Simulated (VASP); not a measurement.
# Mo3P3H in VASP: relaxation of the atoms with PBEsol

Aim: the relaxation of the atoms of Mo3P3H with PBEsol.

Everything below comes from runs of VASP 6.6.1. Logs are shortened: lines on timing, memory, paths and dates and some standing lists are left out, and cuts for length are marked.

### 1 The cell of the first run

The cell holds a slab with vacuum, 7 atoms: a = 3.174 Å, b = 3.206 Å, c = 25.479 Å, α = 90.00°, β = 90.00°, γ = 90.00°.

### 2 Relaxation of the atoms, PBEsol

Contents of INCAR:

```
PREC = Accurate
ENCUT = 450
EDIFF = 1E-7
ISMEAR = 0
SIGMA = 0.1
LREAL = F
LASPH = T
NELM = 120
ALGO = Normal
ISIF = 2
LWAVE = F
LCHARG = F
LDIPOL = T
IDIPOL = 3
DIPOL = 0.5 0.5 0.484
GGA = PS
IBRION = 2
NSW = 45
EDIFFG = -0.02
GGA_COMPAT = F
NELMIN = 4
NELMDL = -8
KPAR = 4
```

Contents of KPOINTS:

```
regular mesh
0
Gamma
  9 9 1
```

Contents of POSCAR:

```
Mo3P3H
1.0
    3.1741350969      0.0000000000      0.0000000000
    0.0000000000      3.2062346803      0.0000000000
    0.0000000000      0.0000000000     25.4789215952
Mo P H
3 3 1
Selective dynamics
Direct
    0.0000000000      0.5000000000      0.3336090960  F F F
    0.0000000000      0.0000000000      0.4425886174  F F F
    0.0000000000      0.5000000000      0.5501261364  F F F
    0.5000000000      0.0000000000      0.3699356032  F F F
    0.5000000000      0.5000000000      0.4792943049  F F F
    0.5000000000      0.0000000000      0.5907329554  F F F
    0.7500000000      0.2500000000      0.6221314585  F F T
```

Potentials or basis: VASP PAW PBE potentials, release 64 (Mo_sv, P, H).

On the command line:

```sh
$ cat potpaw_PBE.64/Mo_sv/POTCAR potpaw_PBE.64/P/POTCAR potpaw_PBE.64/H/POTCAR > POTCAR
$ mpirun -np 4 vasp_std > vasp.out
```

OUTCAR:

```text
PREC = Accurate
   ENCUT = 450
   EDIFF = 1E-7
   ISMEAR = 0
   LREAL = F
   LASPH = T
   NELM = 120
   ISIF = 2
   GGA = PS
   IBRION = 2
   NSW = 45
   EDIFFG = -0.02
   NELMIN = 4
   NELMDL = -8

 ion  position               nearest neighbor table
   1  0.000  0.500  0.334-   4 2.44   4 2.44   4 2.44   4 2.44   2 3.21   2 3.21
   2  0.000  0.000  0.443-   4 2.44   4 2.44   5 2.44   5 2.44   5 2.44   5 2.44   3 3.17   3 3.17
                             1 3.21   1 3.21
   3  0.000  0.500  0.550-   7 2.15   5 2.40   5 2.40   6 2.48   6 2.48   6 2.48   6 2.48   2 3.17
                             2 3.17
   4  0.500  0.000  0.370-   2 2.44   2 2.44   1 2.44   1 2.44   1 2.44   1 2.44
   5  0.500  0.500  0.479-   3 2.40   3 2.40   2 2.44   2 2.44   2 2.44   2 2.44
   6  0.500  0.000  0.591-   7 1.38   3 2.48   3 2.48   3 2.48   3 2.48
   7  0.750  0.250  0.622-   6 1.38   3 2.15

  LATTYP: Found a simple orthorhombic cell.
 ALAT       =     3.1741350969
 B/A-ratio  =     1.0101128599
 C/A-ratio  =     8.0270438458

  Lattice vectors:

 A1 = (   3.1741350969,   0.0000000000,   0.0000000000)
 A2 = (   0.0000000000,   3.2062346803,   0.0000000000)
 A3 = (   0.0000000000,   0.0000000000,  25.4789215952)

Analysis of symmetry for initial positions (statically):
=====================================================================
 Subroutine PRICEL returns:
 Original cell was already a primitive cell.

 Routine SETGRP: Setting up the symmetry group for a
 simple orthorhombic supercell.

 Subroutine GETGRP returns: Found  1 space group operations
 (whereof  1 operations were pure point group operations)
 out of a pool of  8 trial point group operations.

The static configuration has the point symmetry C_1 .

Analysis of symmetry for dynamics (positions and initial velocities):
=====================================================================
 Subroutine PRICEL returns:
 Original cell was already a primitive cell.

 Routine SETGRP: Setting up the symmetry group for a
 simple orthorhombic supercell.

 Subroutine GETGRP returns: Found  1 space group operations
 (whereof  1 operations were pure point group operations)
 out of a pool of  8 trial point group operations.

The dynamic configuration has the point symmetry C_1 .

Analysis of constrained symmetry for selective dynamics:
=====================================================================
 Subroutine PRICEL returns:
 Original cell was already a primitive cell.

 Routine SETGRP: Setting up the symmetry group for a
 simple orthorhombic supercell.

 Subroutine GETGRP returns: Found  1 space group operations
 (whereof  1 operations were pure point group operations)
 out of a pool of  8 trial point group operations.

The constrained configuration has the point symmetry C_1 .

 Subroutine INISYM returns: Found  1 space group operations
 (whereof  1 operations are pure point group operations),
 and found     1 'primitive' translations

----------------------------------------------------------------------------------------

                                     Primitive cell

  volume of cell :     259.2995

  direct lattice vectors                    reciprocal lattice vectors
     3.174135097  0.000000000  0.000000000     0.315046452  0.000000000  0.000000000
     0.000000000  3.206234680  0.000000000     0.000000000  0.311892328  0.000000000
     0.000000000  0.000000000 25.478921595     0.000000000  0.000000000  0.039248129

  length of vectors
     3.174135097  3.206234680 25.478921595     0.315046452  0.311892328  0.039248129

  position of ions in fractional coordinates (direct lattice)
     0.000000000  0.500000000  0.333609096
     0.000000000  0.000000000  0.442588617
     0.000000000  0.500000000  0.550126136
     0.500000000  0.000000000  0.369935603
     0.500000000  0.500000000  0.479294305
     0.500000000  0.000000000  0.590732955
     0.750000000  0.250000000  0.622131459

  ion indices of the primitive-cell ions
   primitive index   ion index
                 1           1
                 2           2
                 3           3
                 4           4
                 5           5
                 6           6
                 7           7

----------------------------------------------------------------------------------------

 KPOINTS: regular mesh

Automatic generation of k-mesh.
 Grid dimensions read from file:
 generate k-points for:    9    9    1

 Generating k-lattice:

  Cartesian coordinates                     Fractional coordinates (reciprocal lattice)
     0.035005161  0.000000000  0.000000000     0.111111111  0.000000000  0.000000000
     0.000000000  0.034654703  0.000000000     0.000000000  0.111111111  0.000000000
     0.000000000  0.000000000  0.039248129     0.000000000  0.000000000  1.000000000

  Length of vectors
     0.035005161  0.034654703  0.039248129

  Shift w.r.t. Gamma in fractional coordinates (k-lattice)
     0.000000000  0.000000000  0.000000000

 Subroutine IBZKPT returns following result:
 ===========================================

 Found     41 irreducible k-points:

 Following reciprocal coordinates:
            Coordinates               Weight
  0.000000  0.000000  0.000000      1.000000
  0.111111  0.000000  0.000000      2.000000
  0.222222  0.000000  0.000000      2.000000
  0.333333  0.000000  0.000000      2.000000
  0.444444  0.000000  0.000000      2.000000
  0.000000  0.111111  0.000000      2.000000
[... 16 lines left out ...]
  0.444444 -0.222222  0.000000      2.000000
  0.000000  0.333333  0.000000      2.000000
 [... further k-points ...]
   k-points           NKPTS =     41   k-points in BZ     NKDIM =     41   number of bands    NBANDS=     34
   number of dos      NEDOS =    301   number of ions     NIONS =      7
   total plane-waves  NPLWV = 103680
   dimension x,y,z NGX =    24 NGY =   24 NGZ =  180
   dimension x,y,z NGXF=    48 NGYF=   48 NGZF=  360
   ions per type =               3   3   1
   NGX,Y,Z   is equivalent  to a cutoff of  12.57, 12.44, 11.74 a.u.
   NGXF,Y,Z  is equivalent  to a cutoff of  25.14, 24.89, 23.49 a.u.
 SYSTEM =  unknown system
   PREC   = accura    normal or accurate (medium, high low for compatibility)
   ISTART =      0    job   : 0-new  1-cont  2-samecut
   ICHARG =      2    charge: 1-file 2-atom 10-const
   ISPIN  =      1    spin polarized calculation?
   LNONCOLLINEAR =      F non collinear calculations
   LSORBIT =      F    spin-orbit coupling
   LASPH  =      T    aspherical Exc in radial PAW
   ENCUT  =  450.0 eV  33.07 Ry    5.75 a.u.   5.49  5.55 44.07*2*pi/ulx,y,z
   NELM   =    120;   NELMIN=  4; NELMDL= -8     # of ELM steps
   EDIFF  = 0.1E-06   stopping-criterion for ELM
   LREAL  =      F    real-space projection
   EDIFFG = -.2E-01   stopping-criterion for IOM
   NSW    =     45    number of steps for IOM
   IBRION =      2    ionic relax: 0-MD 1-quasi-New 2-CG
   NFREE  =      1    steps in history (QN), initial steepest desc. (CG)
   ISIF   =      2    stress and relaxation
   ISYM   =      2    0-nonsym 1-usesym 2-fastsym
   POTIM  = 0.5000    time-step for ionic-motion
   TEBEG  =    0.0;   TEEND  =   0.0 temperature during run
   PSTRESS=    0.0 pullay stress
   NELECT =      58.0000    total number of electrons
   NUPDOWN=      -1.0000    fix difference up-down
   EMIN   =  10.00;   EMAX   =-10.00  energy-range for DOS
   EFERMI =   0.00;   METHOD = LEGACY
   ISMEAR =     0;   SIGMA  =   0.10  broadening in eV -4-tet -1-fermi 0-gaus
   EFERMI_NEDOS =   21; number of points for ismear=-14 and -15
   IALGO  =     38    algorithm
   IMIX   =      4    mixing-type and parameters
     AMIX     =   0.40;   BMIX     =  1.00
     AMIX_MAG =   1.60;   BMIX_MAG =  1.00
  volume/ion in A,a.u.               =      37.04       249.98
  Fermi-wavevector in a.u.,A,eV,Ry     =   0.993765  1.877943 13.436683  0.987568
  Thomas-Fermi vector in A             =   2.125669
   LORBIT       =      0    0 simple, 1 ext, 2 COOP (PROOUT), +10 PAW based schemes
   GGA     = PS    functional components
   LHFCALC =     F    Hartree Fock is set to
   AEXX    =    0.0000 exact exchange contribution
   IVDW    =     0    specifies the selected vdW correction
   LEPSILON=     F    determine dielectric tensor
   LRPA    =     F    only Hartree local field effects (RPA)
 conjugate gradient relaxation of ions
 non-spin polarized calculation
 Gauss-broadening in eV      SIGMA  =   0.10
  energy-cutoff  :      450.00
  volume of cell :      259.30
 maximum number of plane-waves:      5697
 NGX is ok and might be reduce to    24

--------------------------------------- Ionic step        1  -------------------------------------------

 number of electron      58.0000009 magnetization

 Free energy of the ion-electron system (eV)
  ---------------------------------------------------
  ext. energy  EPLUGINS =         0.00000000
  ---------------------------------------------------
  free energy    TOTEN  =       -56.77917501 eV

  energy without entropy =      -56.75037010  energy(sigma->0) =      -56.76477255

------------------------ aborting loop because EDIFF is reached ----------------------------------------

  FORCE on cell =-STRESS in cart. coord.  units (eV):
  Direction    XX          YY          ZZ          XY          YZ          ZX
  --------------------------------------------------------------------------------------
  -------------------------------------------------------------------------------------
  Total       -1.4150368     -3.2259792     -0.6577002      1.0542000      1.0067927      1.0471093
  in kB       -8.7433240    -19.9328952     -4.0638416      6.5137611      6.2208380      6.4699487
  external PRESSURE =     -10.9133536 kB  Pullay stress =       0.0000000 kB
[... 63 lines left out ...]
  FREE ENERGIE OF THE ION-ELECTRON SYSTEM (eV)
  ---------------------------------------------------
  free  energy   TOTEN  =       -56.8518413455 eV

  energy  without entropy=      -56.8230687131  energy(sigma->0) =      -56.83745503

 dipolmoment           0.000000      0.000000      0.000696 electrons x Angstroem

--------------------------------------- Ionic step        3  -------------------------------------------

 number of electron      58.0000009 magnetization

 dipolmoment           0.000000      0.000000     -0.003463 electrons x Angstroem

 Free energy of the ion-electron system (eV)
  ---------------------------------------------------
  ext. energy  EPLUGINS =         0.00000000
  ---------------------------------------------------
  free energy    TOTEN  =       -56.88732279 eV

  energy without entropy =      -56.85848535  energy(sigma->0) =      -56.87290407

 E-fermi :   0.9896     XC(G=0):  -5.0747

 val. band max:        0.9849547531   @ k =   0.4444   0.1111   0.0000
 cond. band min:       1.0193846504   @ k =   0.1111   0.1111   0.0000
 fundamental gap:      0.0344298973
 Fermi energy:         0.9895565797

 k-point     1 :       0.0000    0.0000    0.0000
  band No.  band energies     occupation
      1     -60.0965      2.00000
      2     -59.9110      2.00000
      3     -59.6885      2.00000
      4     -34.3442      2.00000
      5     -34.2193      2.00000
      6     -34.1446      2.00000
[... 877 lines left out ...]
     33       2.3045      0.00000
     34       2.8571      0.00000

 [... further k-points ...]

------------------------ aborting loop because EDIFF is reached ----------------------------------------

 vacuum level on the upper side and lower side of the slab       (xc-potential included)        -0.104        -0.017

  FORCE on cell =-STRESS in cart. coord.  units (eV):
  Direction    XX          YY          ZZ          XY          YZ          ZX
  --------------------------------------------------------------------------------------
  -------------------------------------------------------------------------------------
  Total       -2.3285713     -4.1960429     -2.0048515      0.2091977      0.1538814      0.2172917
  in kB      -14.3879315    -25.9267897    -12.3877099      1.2926049      0.9508127      1.3426162
  external PRESSURE =     -17.5674770 kB  Pullay stress =       0.0000000 kB
[... 22 lines left out ...]
  FREE ENERGIE OF THE ION-ELECTRON SYSTEM (eV)
  ---------------------------------------------------
  free  energy   TOTEN  =       -56.8873227865 eV

  energy  without entropy=      -56.8584853498  energy(sigma->0) =      -56.87290407

 reached required accuracy - stopping structural energy minimisation

 vacuum level on the upper side and lower side of the slab         5.334         5.407
```

Run time: 4.6 min. Hardware: 4 MPI ranks of AMD EPYC 9R45 (Zen 5), shared host; peak memory 0.47 GiB.

What came out:

- Free energy: -56.8873 eV
- Energy gained by relaxing: 15.4 meV/atom
- Ionic steps: 3
- Band gap on the k mesh: zero (bands 29 and 30 overlap by 0.98 eV)

Step by step:
| step | energy change (eV) | largest force on free atoms (eV/Å) | pressure (GPa) |
| --- | --- | --- | --- |
| 1 | 0.0000 | 1.3919 | -1.09 |
| 2 | -0.0727 | 0.7786 | -1.39 |
| 3 | -0.1081 | 0.0109 | -1.76 |

Final structure:
```
CELL_PARAMETERS angstrom
3.17414 0.00000 0.00000
0.00000 3.20623 0.00000
0.00000 0.00000 25.47892
ATOMIC_POSITIONS crystal
Mo 0.00000 0.50000 0.33361
Mo 0.00000 0.00000 0.44259
Mo 0.00000 0.50000 0.55013
P 0.50000 0.00000 0.36994
P 0.50000 0.50000 0.47929
P 0.50000 0.00000 0.59073
H 0.75000 0.25000 0.62837
```

Levels at points of the mesh, in eV from the Fermi level:
```csv
k point,band 27,band 28,band 29,band 30,band 31,band 32
"(0.00, 0.00, 0.00)",-0.67,-0.28,-0.15,0.39,0.61,0.83
```

Caveat: the PAW data sets were made with another functional, which shifts forces and pressure a little.

The gap in the log of VASP goes by the Fermi energy; the results here count the filled bands.